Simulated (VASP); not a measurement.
# InSe (P-6m2) in VASP: further runs

InSe is run at these levels: revPBE, LDA; tasks: single point.

Program: VASP 6.6.1. These are calculated values, not measurements. Logs are shortened: lines on timing, memory, paths and dates and some standing lists are left out, and cuts for length are marked.

## 1. The cell of the first run

It takes space group P-6m2 (No. 187, hexagonal). The conventional cell has a = 4.133 Å, b = 4.133 Å, c = 22.272 Å, α = 90.00°, β = 90.00°, γ = 120.00°. Within 3.6 Å of In (site symmetry 3m) lie 3 Se at 2.70 Å and 1 In at 2.85 Å. In (site symmetry 3m) has 3 Se at 2.70 Å and 1 In at 2.85 Å within 3.6 Å. Within 3.6 Å of Se (site symmetry 3m) lie 3 In at 2.70 Å. Within 3.6 Å of Se (site symmetry 3m) lie 3 In at 2.70 Å.

## 2. Single point, revPBE

File INCAR:

```
PREC     = Accurate       # precision mode
ENCUT    = 520            # plane-wave cutoff, eV
EDIFF    = 1E-6           # SCF threshold, eV
ISMEAR   = -1             # smearing method
SIGMA    = 0.05           # smearing width, eV
LREAL    = F              # projectors in reciprocal space
LASPH    = T              # aspherical terms in the spheres
NELM     = 100            # most SCF steps
ALGO     = Normal         # electronic algorithm
ISIF     = 2              # what is computed and relaxed
LWAVE    = F              # write WAVECAR
LCHARG   = T              # write CHGCAR
GGA      = RE             # functional
LELF     = T              # ELF
LVHAR    = T            
NBANDS   = 48             # bands
```

File KPOINTS:

```
regular mesh
0
Gamma
  8 8 2
```

File POSCAR:

```
InSe
1.0
    4.1328926066      0.0000000000      0.0000000000
   -2.0664463033      3.5791899885      0.0000000000
    0.0000000000      0.0000000000     22.2721721869
In Se
4 4
Direct
    0.3333333333      0.6666666667      0.0640243717
    0.3333333333      0.6666666667      0.9359756283
    0.0000000000      0.0000000000      0.4359755187
    0.0000000000      0.0000000000      0.5640244813
    0.3333333333      0.6666666667      0.3790849471
    0.3333333333      0.6666666667      0.6209150529
    0.6666666667      0.3333333333      0.1209114208
    0.6666666667      0.3333333333      0.8790885792
```

Potentials or basis: VASP PAW PBE potentials, release 64 (In_d, Se).

On the command line:

```bash
> cat potpaw_PBE.64/In_d/POTCAR potpaw_PBE.64/Se/POTCAR > POTCAR
> mpirun -np 1 vasp_std > vasp.out
```

OUTCAR:

```text
PREC = Accurate
   ENCUT = 520
   EDIFF = 1E-6
   ISMEAR = -1
   LREAL = F
   LASPH = T
   NELM = 100
   ISIF = 2
   GGA = RE

 ion  position               nearest neighbor table
   1  0.333  0.667  0.064-   7 2.70   7 2.70   7 2.70   2 2.85
   2  0.333  0.667  0.936-   8 2.70   8 2.70   8 2.70   1 2.85
   3  0.000  0.000  0.436-   5 2.70   5 2.70   5 2.70   4 2.85
   4  0.000  0.000  0.564-   6 2.70   6 2.70   6 2.70   3 2.85
   5  0.333  0.667  0.379-   3 2.70   3 2.70   3 2.70
   6  0.333  0.667  0.621-   4 2.70   4 2.70   4 2.70
   7  0.667  0.333  0.121-   1 2.70   1 2.70   1 2.70
   8  0.667  0.333  0.879-   2 2.70   2 2.70   2 2.70

  LATTYP: Found a hexagonal cell.
 ALAT       =     4.1328926066
 C/A-ratio  =     5.3890033705

  Lattice vectors:

 A1 = (   4.1328926066,   0.0000000000,   0.0000000000)
 A2 = (  -2.0664463033,   3.5791899885,   0.0000000000)
 A3 = (   0.0000000000,   0.0000000000,  22.2721721869)

Analysis of symmetry for initial positions (statically):
=====================================================================
 Subroutine PRICEL returns:
 Original cell was already a primitive cell.

 Routine SETGRP: Setting up the symmetry group for a
 hexagonal supercell.

 Subroutine GETGRP returns: Found 12 space group operations
 (whereof 12 operations were pure point group operations)
 out of a pool of 24 trial point group operations.

The static configuration has the point symmetry D_3h.

Analysis of symmetry for dynamics (positions and initial velocities):
=====================================================================
 Subroutine PRICEL returns:
 Original cell was already a primitive cell.

 Routine SETGRP: Setting up the symmetry group for a
 hexagonal supercell.

 Subroutine GETGRP returns: Found 12 space group operations
 (whereof 12 operations were pure point group operations)
 out of a pool of 24 trial point group operations.

The dynamic configuration has the point symmetry D_3h.

 Subroutine INISYM returns: Found 12 space group operations
 (whereof 12 operations are pure point group operations),
 and found     1 'primitive' translations

----------------------------------------------------------------------------------------

                                     Primitive cell

  volume of cell :     329.4591

  direct lattice vectors                    reciprocal lattice vectors
     4.132892607  0.000000000  0.000000000     0.241961284  0.139696412  0.000000000
    -2.066446303  3.579189989  0.000000000     0.000000000  0.279392824  0.000000000
     0.000000000  0.000000000 22.272172187     0.000000000  0.000000000  0.044899078

  length of vectors
     4.132892607  4.132892607 22.272172187     0.279392824  0.279392824  0.044899078

  position of ions in fractional coordinates (direct lattice)
     0.333333333  0.666666667  0.064024372
     0.333333333  0.666666667  0.935975628
     0.000000000  0.000000000  0.435975519
     0.000000000  0.000000000  0.564024481
     0.333333333  0.666666667  0.379084947
     0.333333333  0.666666667  0.620915053
     0.666666667  0.333333333  0.120911421
     0.666666667  0.333333333  0.879088579

  ion indices of the primitive-cell ions
   primitive index   ion index
                 1           1
                 2           2
                 3           3
                 4           4
                 5           5
                 6           6
                 7           7
                 8           8

----------------------------------------------------------------------------------------

 KPOINTS: regular mesh

Automatic generation of k-mesh.
 Grid dimensions read from file:
 generate k-points for:    8    8    2

 Generating k-lattice:

  Cartesian coordinates                     Fractional coordinates (reciprocal lattice)
     0.030245160  0.017462052  0.000000000     0.125000000 -0.000000000  0.000000000
     0.000000000  0.034924103  0.000000000     0.000000000  0.125000000  0.000000000
     0.000000000  0.000000000  0.022449539     0.000000000  0.000000000  0.500000000

  Length of vectors
     0.034924103  0.034924103  0.022449539

  Shift w.r.t. Gamma in fractional coordinates (k-lattice)
     0.000000000  0.000000000  0.000000000

 Subroutine IBZKPT returns following result:
 ===========================================

 Found     20 irreducible k-points:

 Following reciprocal coordinates:
            Coordinates               Weight
  0.000000  0.000000  0.000000      1.000000
  0.125000  0.000000  0.000000      6.000000
  0.250000  0.000000  0.000000      6.000000
  0.375000  0.000000  0.000000      6.000000
  0.500000  0.000000  0.000000      3.000000
  0.125000  0.125000  0.000000      6.000000
[... 12 lines left out ...]
  0.250000  0.250000  0.500000      6.000000
  0.375000  0.250000  0.500000      6.000000
   k-points           NKPTS =     20   k-points in BZ     NKDIM =     20   number of bands    NBANDS=     48
   number of dos      NEDOS =    301   number of ions     NIONS =      8
   total plane-waves  NPLWV = 172032
   dimension x,y,z NGX =    32 NGY =   32 NGZ =  168
   dimension x,y,z NGXF=    64 NGYF=   64 NGZF=  336
   ions per type =               4   4
   NGX,Y,Z   is equivalent  to a cutoff of  12.87, 12.87, 12.54 a.u.
   NGXF,Y,Z  is equivalent  to a cutoff of  25.74, 25.74, 25.08 a.u.
 SYSTEM =  unknown system
   PREC   = accura    normal or accurate (medium, high low for compatibility)
   ISTART =      0    job   : 0-new  1-cont  2-samecut
   ICHARG =      2    charge: 1-file 2-atom 10-const
   ISPIN  =      1    spin polarized calculation?
   LNONCOLLINEAR =      F non collinear calculations
   LSORBIT =      F    spin-orbit coupling
   LASPH  =      T    aspherical Exc in radial PAW
   ENCUT  =  520.0 eV  38.22 Ry    6.18 a.u.   7.68  7.68 41.41*2*pi/ulx,y,z
   NELM   =    100;   NELMIN=  2; NELMDL= -5     # of ELM steps
   EDIFF  = 0.1E-05   stopping-criterion for ELM
   LREAL  =      F    real-space projection
   EDIFFG = 0.1E-04   stopping-criterion for IOM
   NSW    =      0    number of steps for IOM
   IBRION =     -1    ionic relax: 0-MD 1-quasi-New 2-CG
   NFREE  =      0    steps in history (QN), initial steepest desc. (CG)
   ISIF   =      2    stress and relaxation
   ISYM   =      2    0-nonsym 1-usesym 2-fastsym
   POTIM  = 0.5000    time-step for ionic-motion
   TEBEG  =    0.0;   TEEND  =   0.0 temperature during run
   PSTRESS=    0.0 pullay stress
   NELECT =      76.0000    total number of electrons
   NUPDOWN=      -1.0000    fix difference up-down
   EMIN   =  10.00;   EMAX   =-10.00  energy-range for DOS
   EFERMI =   0.00;   METHOD = LEGACY
   ISMEAR =    -1;   SIGMA  =   0.05  broadening in eV -4-tet -1-fermi 0-gaus
   EFERMI_NEDOS =   21; number of points for ismear=-14 and -15
   IALGO  =     38    algorithm
   IMIX   =      4    mixing-type and parameters
     AMIX     =   0.40;   BMIX     =  1.00
     AMIX_MAG =   1.60;   BMIX_MAG =  1.00
  volume/ion in A,a.u.               =      41.18       277.91
  Fermi-wavevector in a.u.,A,eV,Ry     =   1.004027  1.897337 13.715638  1.008071
  Thomas-Fermi vector in A             =   2.136617
   LORBIT       =      0    0 simple, 1 ext, 2 COOP (PROOUT), +10 PAW based schemes
   GGA     = RE    functional components
   LHFCALC =     F    Hartree Fock is set to
   AEXX    =    0.0000 exact exchange contribution
   IVDW    =     0    specifies the selected vdW correction
   LEPSILON=     F    determine dielectric tensor
   LRPA    =     F    only Hartree local field effects (RPA)
 non-spin polarized calculation
  energy-cutoff  :      520.00
  volume of cell :      329.46
 maximum number of plane-waves:      8921
 NGX is ok and might be reduce to    32

 number of electron      75.9999988 magnetization

 Free energy of the ion-electron system (eV)
  ---------------------------------------------------
  ext. energy  EPLUGINS =         0.00000000
  ---------------------------------------------------
  free energy    TOTEN  =       -26.39181723 eV

  energy without entropy =      -26.39181641  energy(sigma->0) =      -26.39181682

 E-fermi :   1.5395     XC(G=0):  -6.9068

 val. band max:        0.8843235577   @ k =   0.1250   0.0000   0.0000
 cond. band min:       2.0694826378   @ k =   0.0000   0.0000   0.0000
 fundamental gap:      1.1851590801
 Fermi energy:         1.5394546285

 k-point     1 :       0.0000    0.0000    0.0000
  band No.  band energies     occupation
      1     -13.2558      2.00000
      2     -13.2554      2.00000
      3     -13.0982      2.00000
      4     -13.0982      2.00000
      5     -13.0979      2.00000
      6     -13.0979      2.00000
[... 40 lines left out ...]
     47       6.4728      0.00000
     48       6.5158      0.00000

 k-point     2 :       0.1250    0.0000    0.0000
  band No.  band energies     occupation
      1     -13.2552      2.00000
      2     -13.2549      2.00000
      3     -13.1333      2.00000
      4     -13.1329      2.00000
      5     -13.0963      2.00000
      6     -13.0959      2.00000
[... 40 lines left out ...]
     47       6.1246      0.00000
     48       6.3045      0.00000

 k-point     3 :       0.2500    0.0000    0.0000
  band No.  band energies     occupation
      1     -13.2684      2.00000
      2     -13.2681      2.00000
      3     -13.1903      2.00000
      4     -13.1899      2.00000
      5     -13.1518      2.00000
      6     -13.1514      2.00000
[... 856 lines left out ...]
     47       6.2766      0.00000
     48       6.2770      0.00000

 k-point    20 :       0.3750    0.2500    0.5000
  band No.  band energies     occupation
      1     -13.3322      2.00000
      2     -13.3319      2.00000
      3     -13.2497      2.00000
      4     -13.2494      2.00000
      5     -13.2054      2.00000
      6     -13.2050      2.00000
[... 40 lines left out ...]
     47       6.4994      0.00000
     48       6.4996      0.00000

------------------------ aborting loop because EDIFF is reached ----------------------------------------

  FORCE on cell =-STRESS in cart. coord.  units (eV):
  Direction    XX          YY          ZZ          XY          YZ          ZX
  --------------------------------------------------------------------------------------
  -------------------------------------------------------------------------------------
  Total        0.0522643      0.0522643      0.0583486      0.0000000      0.0000000      0.0000000
  in kB        0.2541643      0.2541643      0.2837524      0.0000000      0.0000000      0.0000000
  external PRESSURE =       0.2640270 kB  Pullay stress =       0.0000000 kB

 VOLUME and BASIS-vectors are now :
 -----------------------------------------------------------------------------
  energy-cutoff  :      520.00
  volume of cell :      329.46
      direct lattice vectors                 reciprocal lattice vectors
     4.132892607  0.000000000  0.000000000     0.241961284  0.139696412  0.000000000
    -2.066446303  3.579189989  0.000000000     0.000000000  0.279392824  0.000000000
     0.000000000  0.000000000 22.272172187     0.000000000  0.000000000  0.044899078

 POSITION                                       TOTAL-FORCE (eV/Angst)
 -----------------------------------------------------------------------------------
     -0.00000      2.38613      1.42596         0.000000     -0.000000     -0.016246
     -0.00000      2.38613     20.84621         0.000000     -0.000000      0.016246
      0.00000      0.00000      9.71012         0.000000      0.000000      0.015753
      0.00000      0.00000     12.56205         0.000000      0.000000     -0.015753
     -0.00000      2.38613      8.44305        -0.000000      0.000000     -0.015590
     -0.00000      2.38613     13.82913        -0.000000     -0.000000      0.015590
      2.06645      1.19306      2.69296        -0.000000     -0.000000      0.015994
      2.06645      1.19306     19.57921        -0.000000     -0.000000     -0.015994
 -----------------------------------------------------------------------------------
    total drift:                                0.000000     -0.000000     -0.000000

  FREE ENERGIE OF THE ION-ELECTRON SYSTEM (eV)
  ---------------------------------------------------
  free  energy   TOTEN  =       -26.3918172343 eV

  energy  without entropy=      -26.3918164119  energy(sigma->0) =      -26.39181682
```

Wall time 3.1 min (1 thread of Intel Xeon 6975P-C (Granite Rapids), shared host); peak memory 0.57 GiB.

What came out:

```yaml
Free_energy: -26.3918 eV
Pressure: 0.0 GPa
Largest_force: 0.016 eV/Å
Band_gap_on_the_k_mesh: 1.19 eV (least direct gap 1.23 eV)
```

Forces on the atoms (eV/Å):
```
In   0.000  0.000 -0.016
In   0.000  0.000  0.016
In   0.000  0.000  0.016
In   0.000  0.000 -0.016
Se   0.000  0.000 -0.016
Se   0.000  0.000  0.016
Se   0.000  0.000  0.016
Se   0.000  0.000 -0.016
```

Caveat: the PAW data sets were made with another functional, which shifts forces and pressure a little; spin-orbit coupling is left out, which moves the levels of the heavy elements.

(Part 1 of 2 ends here.)
